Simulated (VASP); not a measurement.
# LaSi7O16 (a cell with a defect) in VASP: single point with PBE

Aim: the single point of LaSi7O16 (a cell with a defect) with PBE.

Program: VASP 6.6.1. These are calculated values, not measurements. Logs are shortened: lines on timing, memory, paths and dates and some standing lists are left out, and cuts for length are marked.

### Step 1. The cell of the first run

The cell holds a defect, 24 atoms: a = 8.726 Å, b = 8.726 Å, c = 7.186 Å, α = 65.69°, β = 65.69°, γ = 48.63°.

### Step 2. Single point, PBE, collinear spin

Input file INCAR:

```
ALGO = Normal ; EDIFF = 1E-6
ENCUT = 520 ; GGA = PE
GGA_COMPAT = F ; ISIF = 2
ISMEAR = -1 ; ISPIN = 2
LASPH = T ; LCHARG = T
LELF = T ; LMAXMIX = 6
LORBIT = 11 ; LREAL = F
LVHAR = T ; LWAVE = F
MAGMOM = 0 0 0 0 0 0 0 0.03 0 0.01 0.13 0.04 0.01 0 0.01 0.16 0.04 0.14 0.02 0.02 0.18 0.02 0.02 0.01 ; NBANDS = 90
NELM = 200 ; NUPDOWN = 1.0
PREC = Accurate ; SIGMA = 0.01
```

Input file KPOINTS:

```
k-points
0
Gamma
  1 1 1
```

Input file POSCAR:

```
LaSi7O16
1.0
    0.0000000000      5.0813926894      7.0944098913
    5.0813926894      0.0000000000      7.0944098913
    5.0813926894      5.0813926894      0.0000000000
Si La O
7 1 16
Direct
    0.2525370350      0.2554367212      0.4443418335
    0.7474051427      0.7468268845      0.9496616939
    0.0230048125      0.7029649955      0.1702970717
    0.5921388021      0.1365000982      0.6001765056
    0.4032867455      0.8709376253      0.3268672858
    0.9776337505      0.2963412876      0.8930721515
   -0.0016224368      0.0021920941      0.3239701431
    0.4993020388      0.5037067855      0.7530629834
    0.1642087106      0.2023524547      0.6927940716
    0.5275413585      0.7927969406      0.1051544121
    0.4342243181      0.2924094566      0.7613336802
    0.9372266117      0.8773786474      0.2899041545
    0.4738150849      0.2085512656      0.4210018581
    0.8439818043      0.7931779491      1.0541913832
    0.2085998735      0.8469766684      0.4245015693
    0.7754623998      0.3309558573      0.8846663667
    0.0602930935      0.1261248162      0.1042569615
    0.5535435971      0.7269959437      0.4931103834
    0.3018745452      0.1136557426      0.3060065813
    0.9199983292      0.5104024609      0.9101183487
    0.2322465389      0.6615987887      1.0030680616
    0.7887750026      0.1579591204      0.4791200323
    0.0736937974      0.4927033956      0.3483527560
    0.6946880151      0.8945133489      0.7223074533
```

Potentials or basis: VASP PAW PBE potentials, release 64 (Si, La, O).

Run with:

```sh
cat potpaw_PBE.64/Si/POTCAR potpaw_PBE.64/La/POTCAR potpaw_PBE.64/O/POTCAR > POTCAR
mpirun -np 1 vasp_gam > vasp.out
```

OUTCAR:

```text
EDIFF = 1E-6
   ENCUT = 520
   GGA = PE
   ISIF = 2
   ISMEAR = -1
   ISPIN = 2
   LASPH = T
   LORBIT = 11
   LREAL = F
   NELM = 200
   NUPDOWN = 1.0
   PREC = Accurate

 ion  position               nearest neighbor table
   1  0.253  0.255  0.444-  23 1.62   9 1.63  19 1.63  13 1.63   4 2.97   5 3.05   3 3.12   6 3.12

   2  0.747  0.747  0.950-  20 1.62  24 1.63  14 1.63  10 1.64   5 2.99   4 3.06   6 3.14   3 3.14

   3  0.023  0.703  0.170-  21 1.61  12 1.63  23 1.63  14 1.63   7 3.09   1 3.12   2 3.14
   4  0.592  0.137  0.600-  11 1.61  24 1.63  13 1.64  22 1.67   7 2.92   1 2.97   2 3.06   8 3.30

   5  0.403  0.871  0.327-  18 1.61  19 1.63  10 1.64  15 1.67   7 2.91   2 2.99   1 3.05   8 3.29

   6  0.978  0.296  0.893-  16 1.60  20 1.63  17 1.63   9 1.63   7 3.08   1 3.12   2 3.14
   7  0.998  0.002  0.324-  17 1.62  12 1.62  22 1.65  15 1.65   5 2.91   4 2.92   6 3.08   3 3.09

   8  0.499  0.504  0.753-  16 2.21  21 2.21  11 2.23  18 2.24   5 3.29   4 3.30
   9  0.164  0.202  0.693-   1 1.63   6 1.63
  10  0.528  0.793  0.105-   5 1.64   2 1.64
  11  0.434  0.292  0.761-   4 1.61   8 2.23
  12  0.937  0.877  0.290-   7 1.62   3 1.63
  13  0.474  0.209  0.421-   1 1.63   4 1.64
  14  0.844  0.793  0.054-   2 1.63   3 1.63
[... 8 lines left out ...]
  23  0.074  0.493  0.348-   1 1.62   3 1.63
  24  0.695  0.895  0.722-   2 1.63   4 1.63

  LATTYP: Found a body centered tetragonal cell.
 ALAT       =     7.1861744571
 C/A-ratio  =     1.9744608021

  Lattice vectors:

 A1 = (  -5.0813926894,   0.0000000000,   7.0944098913)
 A2 = (   5.0813926894,   0.0000000000,   7.0944098913)
 A3 = (   0.0000000000,   5.0813926894,  -7.0944098913)

Analysis of symmetry for initial positions (statically):
=====================================================================
 Subroutine PRICEL returns:
 Original cell was already a primitive cell.

 Routine SETGRP: Setting up the symmetry group for a
 body centered tetragonal supercell.

 Subroutine GETGRP returns: Found  1 space group operations
 (whereof  1 operations were pure point group operations)
 out of a pool of 16 trial point group operations.

The static configuration has the point symmetry C_1 .

Analysis of symmetry for dynamics (positions and initial velocities):
=====================================================================
 Subroutine PRICEL returns:
 Original cell was already a primitive cell.

 Routine SETGRP: Setting up the symmetry group for a
 body centered tetragonal supercell.

 Subroutine GETGRP returns: Found  1 space group operations
 (whereof  1 operations were pure point group operations)
 out of a pool of 16 trial point group operations.

The dynamic configuration has the point symmetry C_1 .

Analysis of structural, dynamic, and magnetic symmetry:
=====================================================================
 Subroutine PRICEL returns:
 Original cell was already a primitive cell.

 Routine SETGRP: Setting up the symmetry group for a
 body centered tetragonal supercell.

 Subroutine GETGRP returns: Found  1 space group operations
 (whereof  1 operations were pure point group operations)
 out of a pool of 16 trial point group operations.

The overall configuration has the point symmetry C_1 .

 Subroutine INISYM returns: Found  1 space group operations
 (whereof  1 operations are pure point group operations),
 and found     1 'primitive' translations

----------------------------------------------------------------------------------------

                                     Primitive cell

  volume of cell :     366.3632

  direct lattice vectors                    reciprocal lattice vectors
     0.000000000  5.081392689  7.094409891    -0.098398221  0.098398221  0.070478025
     5.081392689  0.000000000  7.094409891     0.098398221 -0.098398221  0.070478025
     5.081392689  5.081392689  0.000000000     0.098398221  0.098398221 -0.070478025

  length of vectors
     8.726465686  8.726465686  7.186174457     0.155985806  0.155985806  0.155985806

[... 86 lines left out ...]
   dimension x,y,z NGXF=   140 NGYF=  140 NGZF=  108
   ions per type =               7   1  16
   NGX,Y,Z   is equivalent  to a cutoff of  13.34, 13.34, 12.49 a.u.
   NGXF,Y,Z  is equivalent  to a cutoff of  26.67, 26.67, 24.98 a.u.
 SYSTEM =  unknown system
   PREC   = accura    normal or accurate (medium, high low for compatibility)
   ISTART =      0    job   : 0-new  1-cont  2-samecut
   ICHARG =      2    charge: 1-file 2-atom 10-const
   ISPIN  =      2    spin polarized calculation?
   LNONCOLLINEAR =      F non collinear calculations
   LSORBIT =      F    spin-orbit coupling
   LASPH  =      T    aspherical Exc in radial PAW
   ENCUT  =  520.0 eV  38.22 Ry    6.18 a.u.  16.23 16.23 13.36*2*pi/ulx,y,z
   NELM   =    200;   NELMIN=  2; NELMDL= -5     # of ELM steps
   EDIFF  = 0.1E-05   stopping-criterion for ELM
   LREAL  =      F    real-space projection
   EDIFFG = 0.1E-04   stopping-criterion for IOM
   NSW    =      0    number of steps for IOM
   IBRION =     -1    ionic relax: 0-MD 1-quasi-New 2-CG
   NFREE  =      0    steps in history (QN), initial steepest desc. (CG)
   ISIF   =      2    stress and relaxation
   ISYM   =      2    0-nonsym 1-usesym 2-fastsym
   POTIM  = 0.5000    time-step for ionic-motion
   TEBEG  =    0.0;   TEEND  =   0.0 temperature during run
   PSTRESS=    0.0 pullay stress
   NELECT =     135.0000    total number of electrons
   NUPDOWN=       1.0000    fix difference up-down
   EMIN   =  10.00;   EMAX   =-10.00  energy-range for DOS
   EFERMI =   0.00;   METHOD = LEGACY
   ISMEAR =    -1;   SIGMA  =   0.01  broadening in eV -4-tet -1-fermi 0-gaus
   EFERMI_NEDOS =   21; number of points for ismear=-14 and -15
   IALGO  =     38    algorithm
   IMIX   =      4    mixing-type and parameters
     AMIX     =   0.40;   BMIX     =  1.00
     AMIX_MAG =   1.60;   BMIX_MAG =  1.00
  volume/ion in A,a.u.               =      15.27       103.01
  Fermi-wavevector in a.u.,A,eV,Ry     =   1.173678  2.217929 18.742286  1.377519
  Thomas-Fermi vector in A             =   2.310087
   LORBIT       =     11    0 simple, 1 ext, 2 COOP (PROOUT), +10 PAW based schemes
   GGA     = PE    functional components
   LHFCALC =     F    Hartree Fock is set to
   AEXX    =    0.0000 exact exchange contribution
   IVDW    =     0    specifies the selected vdW correction
   LEPSILON=     F    determine dielectric tensor
   LRPA    =     F    only Hartree local field effects (RPA)
 spin polarized calculation
  energy-cutoff  :      520.00
  volume of cell :      366.36
 maximum number of plane-waves:      4932
 NGX is ok and might be reduce to    70

 number of electron     134.9999997 magnetization       1.0000038

 Free energy of the ion-electron system (eV)
  ---------------------------------------------------
  ext. energy  EPLUGINS =         0.00000000
  ---------------------------------------------------
  free energy    TOTEN  =      -186.81430533 eV

  energy without entropy =     -186.81428869  energy(sigma->0) =     -186.81429701

 E-fermi :   0.4864     XC(G=0):  -8.4234

 val. band max:        0.3912937055   @ k =   0.0000   0.0000   0.0000
 cond. band min:       0.5808370733   @ k =   0.0000   0.0000   0.0000
 fundamental gap:      0.1895433678
 Fermi energy:         0.6323199516

 spin component 1

 k-point     1 :       0.0000    0.0000    0.0000
  band No.  band energies     occupation
      1     -28.6696      1.00000
      2     -19.0030      1.00000
      3     -18.2570      1.00000
      4     -18.1668      1.00000
      5     -18.1500      1.00000
      6     -18.0651      1.00000
[... 71 lines left out ...]
     78       7.9135      0.00000
     79       8.2646      0.00000
 Fermi energy:         0.4863536128

 spin component 2

 k-point     1 :       0.0000    0.0000    0.0000
  band No.  band energies     occupation
      1     -28.6316      1.00000
      2     -18.9717      1.00000
      3     -18.2322      1.00000
      4     -18.1369      1.00000
      5     -18.1207      1.00000
      6     -18.0119      1.00000
[... 71 lines left out ...]
     78       7.9737      0.00000
     79       8.3089      0.00000
 [bands above 79 left out]

------------------------ aborting loop because EDIFF is reached ----------------------------------------

  FORCE on cell =-STRESS in cart. coord.  units (eV):
  Direction    XX          YY          ZZ          XY          YZ          ZX
  --------------------------------------------------------------------------------------
  -------------------------------------------------------------------------------------
  Total        3.2607182      3.7313192      8.5230857     -0.5617822     -0.6777050      0.5982171
  in kB       14.2597550     16.3177847     37.2731115     -2.4567827     -2.9637358      2.6161195
  external PRESSURE =      22.6168837 kB  Pullay stress =       0.0000000 kB

 VOLUME and BASIS-vectors are now :
 -----------------------------------------------------------------------------
  energy-cutoff  :      520.00
  volume of cell :      366.36
      direct lattice vectors                 reciprocal lattice vectors
     0.000000000  5.081392689  7.094409891    -0.098398221  0.098398221  0.070478025
     5.081392689  0.000000000  7.094409891     0.098398221 -0.098398221  0.070478025
     5.081392689  5.081392689  0.000000000     0.098398221  0.098398221 -0.070478025

 POSITION                                       TOTAL-FORCE (eV/Angst)
 -----------------------------------------------------------------------------------
      3.55585      3.54112      3.60377        -0.159390     -0.055314     -0.070626
      8.62052      8.62346     10.60069        -0.016246     -0.006109      0.030275
      4.43739      0.98224      5.15033         0.088350     -0.009017     -0.157433
      3.74334      6.05862      5.16926        -0.108650     -0.096793     -0.016955
      6.08652      3.71020      9.03987         0.091819     -0.112032      0.125098
      6.04388      9.50579      9.03810        -0.060054      0.116477      0.166652
[... 16 lines left out ...]
      4.27374      2.14458      4.01825         0.022167     -0.033773      0.059392
      8.21570      7.20031     11.27445         0.033167      0.032790     -0.027824
 -----------------------------------------------------------------------------------
    total drift:                               -0.000089      0.000414     -0.000096

  FREE ENERGIE OF THE ION-ELECTRON SYSTEM (eV)
  ---------------------------------------------------
  free  energy   TOTEN  =      -186.8143053321 eV

  energy  without entropy=     -186.8142886920  energy(sigma->0) =     -186.81429701

 total charge

# of ion       s       p       d       f       tot
--------------------------------------------------
    1        0.642   0.979   0.000   0.000   1.621
    2        0.639   0.978   0.000   0.000   1.618
    3        0.645   0.992   0.000   0.000   1.637
    4        0.655   0.987   0.000   0.000   1.642
    5        0.655   0.988   0.000   0.000   1.644
    6        0.646   0.993   0.000   0.000   1.639
[... 16 lines left out ...]
   23        1.548   3.682   0.000   0.000   5.230
   24        1.551   3.680   0.000   0.000   5.231
--------------------------------------------------
tot         31.447  70.734   0.744   0.296 103.220

 magnetization (x)

# of ion       s       p       d       f       tot
--------------------------------------------------
    1       -0.000  -0.000   0.000   0.000  -0.001
    2       -0.000  -0.000   0.000   0.000  -0.000
    3       -0.001  -0.003   0.000   0.000  -0.004
    4       -0.001  -0.000   0.000   0.000  -0.001
    5       -0.001  -0.001   0.000   0.000  -0.002
    6       -0.001  -0.002   0.000   0.000  -0.003
[... 16 lines left out ...]
   23        0.000   0.021   0.000   0.000   0.022
   24        0.000   0.008   0.000   0.000   0.008
--------------------------------------------------
tot          0.005   0.820  -0.001  -0.005   0.819
```

It took 4.4 min on 1 thread of Intel Xeon 8481C, shared host; peak memory 0.79 GiB.

Results:

| Item | Value |
| --- | --- |
| Free energy | -186.8143 eV |
| Pressure | 2.3 GPa |
| Largest force | 0.238 eV/Å |
| Net moment | 1.00 μB per cell |
| Site moments | Si -0.00; La +0.03; O -0.00, +0.01, +0.13, +0.04, +0.16, +0.14, +0.02, +0.18 (each value once) μB |
| Valence electrons inside the program's atomic spheres | Si 1.62, 1.64 (each value once); La 8.73; O 5.23, 5.22, 5.10, 5.19, 5.11, 5.24, 5.09 (each value once) |

Forces in eV/Å, atoms in the order of the input:
```
Si  -0.159 -0.055 -0.071
Si  -0.016 -0.006  0.030
Si   0.088 -0.009 -0.157
Si  -0.109 -0.097 -0.017
Si   0.092 -0.112  0.125
Si  -0.060  0.116  0.167
Si  -0.027  0.001 -0.017
La   0.044  0.011 -0.020
O    0.071 -0.003 -0.041
O    0.027  0.015 -0.010
O    0.106  0.044  0.112
O   -0.029 -0.007  0.079
O    0.031  0.074  0.034
O    0.019  0.029  0.004
O   -0.005  0.001  0.031
O    0.023 -0.141 -0.076
O   -0.008 -0.061 -0.054
O   -0.069  0.182 -0.137
O    0.044  0.004 -0.003
O   -0.006 -0.006 -0.019
O   -0.120  0.014  0.058
O    0.009  0.005 -0.052
O    0.022 -0.034  0.059
O    0.033  0.033 -0.028
```

Caveat: the k points lie up to 0.98 Å⁻¹ apart, too coarse for converged energies, forces and pressures; spin-orbit coupling is left out, which moves the levels of the heavy elements; the total moment is fixed, so each spin has its own Fermi level and the state may be an excited one.
